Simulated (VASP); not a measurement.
# Te2W in VASP: single point with PBEsol+D3(BJ)

Aim: the single point of Te2W with PBEsol+D3(BJ).

Everything below comes from runs of VASP 6.6.1. Logs are shortened: lines on timing, memory, paths and dates and some standing lists are left out, and cuts for length are marked.

## 1. The cell of the first run

The cell holds a slab with vacuum, 3 atoms: a = 3.344 Å, b = 3.344 Å, c = 25.320 Å, α = 90.00°, β = 90.00°, γ = 120.00°.

## 2. Single point, PBEsol+D3(BJ)

File INCAR:

```
SYSTEM = Te2W
PREC = Accurate
ENCUT = 400
EDIFF = 1E-6
ISMEAR = 0
SIGMA = 0.04
LREAL = .False.
LASPH = .True.
NELM = 120
ALGO = Normal
ISIF = 2
LWAVE = .False.
LCHARG = .False.
LDIPOL = .True.
IDIPOL = 3
DIPOL = 0.5 0.5 0.373
GGA = PS
IVDW = 12
NBANDS = 20
GGA_COMPAT = .False.
NELMDL = -8
```

File KPOINTS:

```
regular mesh
0
Gamma
  12 12 1
  0 0 0
```

File POSCAR:

```
Te2W
1.0
    3.3444425171      0.0000000000      0.0000000000
   -1.6722212586      2.8963721813      0.0000000000
    0.0000000000      0.0000000000     25.3200000000
Te W
2 1
Direct
    0.6666666667      0.3333333333      0.2988276273
    0.6666666667      0.3333333333      0.4463277253
    0.3333333333      0.6666666667      0.3725273524
```

Potentials or basis: VASP PAW PBE potentials, release 64 (Te, W_sv).

On the command line:

```bash
cat potpaw_PBE.64/Te/POTCAR potpaw_PBE.64/W_sv/POTCAR > POTCAR
mpirun -np 1 vasp_std > vasp.out
```

OUTCAR:

```text
SYSTEM = Te2W
   PREC = Accurate
   ENCUT = 400
   EDIFF = 1E-6
   ISMEAR = 0
   LREAL = .False.
   LASPH = .True.
   NELM = 120
   ISIF = 2
   GGA = PS
   IVDW = 12
   NELMDL = -8
 IVDW          = 12

 ion  position               nearest neighbor table
   1  0.667  0.333  0.299-   3 2.69   3 2.69   3 2.69
   2  0.667  0.333  0.446-   3 2.69   3 2.69   3 2.69
   3  0.333  0.667  0.373-   1 2.69   1 2.69   1 2.69   2 2.69   2 2.69   2 2.69

  LATTYP: Found a hexagonal cell.
 ALAT       =     3.3444425171
 C/A-ratio  =     7.5707684825

  Lattice vectors:

 A1 = (   3.3444425171,   0.0000000000,   0.0000000000)
 A2 = (  -1.6722212586,   2.8963721813,   0.0000000000)
 A3 = (   0.0000000000,   0.0000000000,  25.3200000000)

Analysis of symmetry for initial positions (statically):
=====================================================================
 Subroutine PRICEL returns:
 Original cell was already a primitive cell.

 Routine SETGRP: Setting up the symmetry group for a
 hexagonal supercell.

 Subroutine GETGRP returns: Found  6 space group operations
 (whereof  6 operations were pure point group operations)
 out of a pool of 24 trial point group operations.

The static configuration has the point symmetry C_3v.

Analysis of symmetry for dynamics (positions and initial velocities):
=====================================================================
 Subroutine PRICEL returns:
 Original cell was already a primitive cell.

 Routine SETGRP: Setting up the symmetry group for a
 hexagonal supercell.

 Subroutine GETGRP returns: Found  6 space group operations
 (whereof  6 operations were pure point group operations)
 out of a pool of 24 trial point group operations.

The dynamic configuration has the point symmetry C_3v.

 Subroutine INISYM returns: Found  6 space group operations
 (whereof  6 operations are pure point group operations),
 and found     1 'primitive' translations

----------------------------------------------------------------------------------------

                                     Primitive cell

  volume of cell :     245.2685

  direct lattice vectors                    reciprocal lattice vectors
     3.344442517  0.000000000  0.000000000     0.299003495  0.172629748  0.000000000
    -1.672221259  2.896372181  0.000000000     0.000000000  0.345259496  0.000000000
     0.000000000  0.000000000 25.320000000     0.000000000  0.000000000  0.039494471

  length of vectors
     3.344442517  3.344442517 25.320000000     0.345259496  0.345259496  0.039494471

  position of ions in fractional coordinates (direct lattice)
     0.666666667  0.333333333  0.298827627
     0.666666667  0.333333333  0.446327725
     0.333333333  0.666666667  0.372527352

  ion indices of the primitive-cell ions
   primitive index   ion index
                 1           1
                 2           2
                 3           3

----------------------------------------------------------------------------------------

 KPOINTS: regular mesh

Automatic generation of k-mesh.
 Grid dimensions read from file:
 generate k-points for:   12   12    1

 Generating k-lattice:

  Cartesian coordinates                     Fractional coordinates (reciprocal lattice)
     0.024916958  0.014385812  0.000000000     0.083333333  0.000000000  0.000000000
     0.000000000  0.028771625  0.000000000     0.000000000  0.083333333  0.000000000
     0.000000000  0.000000000  0.039494471     0.000000000  0.000000000  1.000000000

  Length of vectors
     0.028771625  0.028771625  0.039494471

  Shift w.r.t. Gamma in fractional coordinates (k-lattice)
     0.000000000  0.000000000  0.000000000

 Subroutine IBZKPT returns following result:
 ===========================================

 Found     19 irreducible k-points:

 Following reciprocal coordinates:
            Coordinates               Weight
  0.000000  0.000000  0.000000      1.000000
  0.083333 -0.000000  0.000000      6.000000
  0.166667  0.000000  0.000000      6.000000
  0.250000  0.000000  0.000000      6.000000
  0.333333  0.000000  0.000000      6.000000
  0.416667 -0.000000  0.000000      6.000000
[... 11 lines left out ...]
  0.333333  0.250000  0.000000     12.000000
  0.333333  0.333333  0.000000      2.000000
   k-points           NKPTS =     19   k-points in BZ     NKDIM =     19   number of bands    NBANDS=     20
   number of dos      NEDOS =    301   number of ions     NIONS =      3
   total plane-waves  NPLWV =  96768
   dimension x,y,z NGX =    24 NGY =   24 NGZ =  168
   dimension x,y,z NGXF=    48 NGYF=   48 NGZF=  336
   ions per type =               2   1
   NGX,Y,Z   is equivalent  to a cutoff of  11.93, 11.93, 11.03 a.u.
   NGXF,Y,Z  is equivalent  to a cutoff of  23.86, 23.86, 22.06 a.u.
 SYSTEM =  Te2W
   PREC   = accura    normal or accurate (medium, high low for compatibility)
   ISTART =      0    job   : 0-new  1-cont  2-samecut
   ICHARG =      2    charge: 1-file 2-atom 10-const
   ISPIN  =      1    spin polarized calculation?
   LNONCOLLINEAR =      F non collinear calculations
   LSORBIT =      F    spin-orbit coupling
   LASPH  =      T    aspherical Exc in radial PAW
   ENCUT  =  400.0 eV  29.40 Ry    5.42 a.u.   5.45  5.45 41.29*2*pi/ulx,y,z
   NELM   =    120;   NELMIN=  2; NELMDL= -8     # of ELM steps
   EDIFF  = 0.1E-05   stopping-criterion for ELM
   LREAL  =      F    real-space projection
   EDIFFG = 0.1E-04   stopping-criterion for IOM
   NSW    =      0    number of steps for IOM
   IBRION =     -1    ionic relax: 0-MD 1-quasi-New 2-CG
   NFREE  =      0    steps in history (QN), initial steepest desc. (CG)
   ISIF   =      2    stress and relaxation
   ISYM   =      2    0-nonsym 1-usesym 2-fastsym
   POTIM  = 0.5000    time-step for ionic-motion
   TEBEG  =    0.0;   TEEND  =   0.0 temperature during run
   PSTRESS=    0.0 pullay stress
   NELECT =      26.0000    total number of electrons
   NUPDOWN=      -1.0000    fix difference up-down
   EMIN   =  10.00;   EMAX   =-10.00  energy-range for DOS
   EFERMI =   0.00;   METHOD = LEGACY
   ISMEAR =     0;   SIGMA  =   0.04  broadening in eV -4-tet -1-fermi 0-gaus
   EFERMI_NEDOS =   21; number of points for ismear=-14 and -15
   IALGO  =     38    algorithm
   IMIX   =      4    mixing-type and parameters
     AMIX     =   0.40;   BMIX     =  1.00
     AMIX_MAG =   1.60;   BMIX_MAG =  1.00
  volume/ion in A,a.u.               =      81.76       551.72
  Fermi-wavevector in a.u.,A,eV,Ry     =   0.774792  1.464145  8.167621  0.600303
  Thomas-Fermi vector in A             =   1.876923
   LORBIT       =      0    0 simple, 1 ext, 2 COOP (PROOUT), +10 PAW based schemes
   GGA     = PS    functional components
   LHFCALC =     F    Hartree Fock is set to
   AEXX    =    0.0000 exact exchange contribution
   IVDW    =    12    specifies the selected vdW correction
   LEPSILON=     F    determine dielectric tensor
   LRPA    =     F    only Hartree local field effects (RPA)
 non-spin polarized calculation
 Gauss-broadening in eV      SIGMA  =   0.04
  energy-cutoff  :      400.00
  volume of cell :      245.27
 maximum number of plane-waves:      4547
 NGX is ok and might be reduce to    24
   NGX = 11   NGY = 11   NGZ = 83

 number of electron      25.9999999 magnetization

 dipolmoment           0.000000      0.000000     -0.000166 electrons x Angstroem

 Free energy of the ion-electron system (eV)
  ---------------------------------------------------
  ext. energy  EPLUGINS =         0.00000000
  ---------------------------------------------------
  free energy    TOTEN  =       -20.87858917 eV

  energy without entropy =      -20.87858917  energy(sigma->0) =      -20.87858917

 E-fermi :  -0.3868     XC(G=0):  -3.5502

 val. band max:       -0.7915086927   @ k =   0.5000   0.0000   0.0000
 cond. band min:       0.3556833248   @ k =   0.1667   0.1667   0.0000
 fundamental gap:      1.1471920175
 Fermi energy:        -0.3868275470

 k-point     1 :       0.0000    0.0000    0.0000
  band No.  band energies     occupation
      1     -74.4846      2.00000
      2     -38.8362      2.00000
      3     -38.6124      2.00000
      4     -38.6124      2.00000
      5     -14.5523      2.00000
      6     -13.4337      2.00000
[... 12 lines left out ...]
     19       3.3790      0.00000
     20       3.9291      0.00000

 k-point     2 :       0.0833   -0.0000    0.0000
  band No.  band energies     occupation
      1     -74.4840      2.00000
      2     -38.8336      2.00000
      3     -38.6256      2.00000
      4     -38.6155      2.00000
      5     -14.4280      2.00000
      6     -13.3469      2.00000
[... 12 lines left out ...]
     19       3.5208      0.00000
     20       4.0665      0.00000

 k-point     3 :       0.1667    0.0000    0.0000
  band No.  band energies     occupation
      1     -74.4826      2.00000
      2     -38.8264      2.00000
      3     -38.6612      2.00000
      4     -38.6240      2.00000
      5     -14.0637      2.00000
      6     -13.0923      2.00000
[... 12 lines left out ...]
     19       3.9202      0.00000
     20       4.4244      0.00000

 k-point     4 :       0.2500    0.0000    0.0000
  band No.  band energies     occupation
      1     -74.4805      2.00000
      2     -38.8166      2.00000
      3     -38.7095      2.00000
      4     -38.6355      2.00000
      5     -13.4881      2.00000
      6     -12.6923      2.00000
[... 314 lines left out ...]
 k-point    18 :       0.3333    0.2500    0.0000
  band No.  band energies     occupation
      1     -74.4757      2.00000
      2     -38.7935      2.00000
      3     -38.7714      2.00000
      4     -38.7142      2.00000
      5     -11.3827      2.00000
      6     -11.2981      2.00000
[... 12 lines left out ...]
     19       5.1529      0.00000
     20       6.1916      0.00000

 k-point    19 :       0.3333    0.3333    0.0000
  band No.  band energies     occupation
      1     -74.4754      2.00000
      2     -38.7922      2.00000
      3     -38.7555      2.00000
      4     -38.7382      2.00000
      5     -11.2141      2.00000
      6     -11.1875      2.00000
[... 12 lines left out ...]
     19       4.6419      0.00000
     20       6.1662      0.00000

------------------------ aborting loop because EDIFF is reached ----------------------------------------

 vacuum level on the upper side and lower side of the slab       (xc-potential included)        -0.007        -0.004

 Edisp (eV)   -1.14616

 E8    (eV) :    -0.8253

  FORCE on cell =-STRESS in cart. coord.  units (eV):
  Direction    XX          YY          ZZ          XY          YZ          ZX
  --------------------------------------------------------------------------------------
  -------------------------------------------------------------------------------------
  Total       2.65865     2.65865     0.23540    -0.00000    -0.00000    -0.00000
  in kB      17.36723    17.36723     1.53774    -0.00000    -0.00000    -0.00000
  external pressure =       12.09 kB  Pullay stress =        0.00 kB

 VOLUME and BASIS-vectors are now :
 -----------------------------------------------------------------------------
  energy-cutoff  :      400.00
  volume of cell :      245.27
      direct lattice vectors                 reciprocal lattice vectors
     3.344442517  0.000000000  0.000000000     0.299003495  0.172629748  0.000000000
    -1.672221259  2.896372181  0.000000000     0.000000000  0.345259496  0.000000000
     0.000000000  0.000000000 25.320000000     0.000000000  0.000000000  0.039494471

 POSITION                                       TOTAL-FORCE (eV/Angst)
 -----------------------------------------------------------------------------------
      1.67222      0.96546      7.56632         0.000000     -0.000000     -0.085534
      1.67222      0.96546     11.30102         0.000000     -0.000000      0.052751
     -0.00000      1.93091      9.43239        -0.000000      0.000000      0.032783
 -----------------------------------------------------------------------------------
    total drift:                                0.000000     -0.000000      0.000047

  FREE ENERGIE OF THE ION-ELECTRON SYSTEM (eV)
  ---------------------------------------------------
  free  energy   TOTEN  =       -22.0247516826 eV

  energy  without entropy=      -22.0247516826  energy(sigma->0) =      -22.02475168

 vacuum level on the upper side and lower side of the slab         3.788         3.791
```

It took 1.8 min on 1 thread of Intel Xeon 8481C, shared host; peak memory 0.33 GiB.

Results:

| Item | Value |
| --- | --- |
| Free energy | -22.0248 eV |
| Largest force | 0.086 eV/Å |
| Band gap on the k mesh | 1.15 eV (least direct gap 1.57 eV) |
| Dispersion energy per atom | -0.382 eV |

Forces on the atoms (eV/Å):
```
Te   0.000  0.000 -0.086
Te   0.000  0.000  0.053
W    0.000  0.000  0.033
```

Caveat: the PAW data sets were made with another functional, which shifts forces and pressure a little; spin-orbit coupling is left out, which moves the levels of the heavy elements.
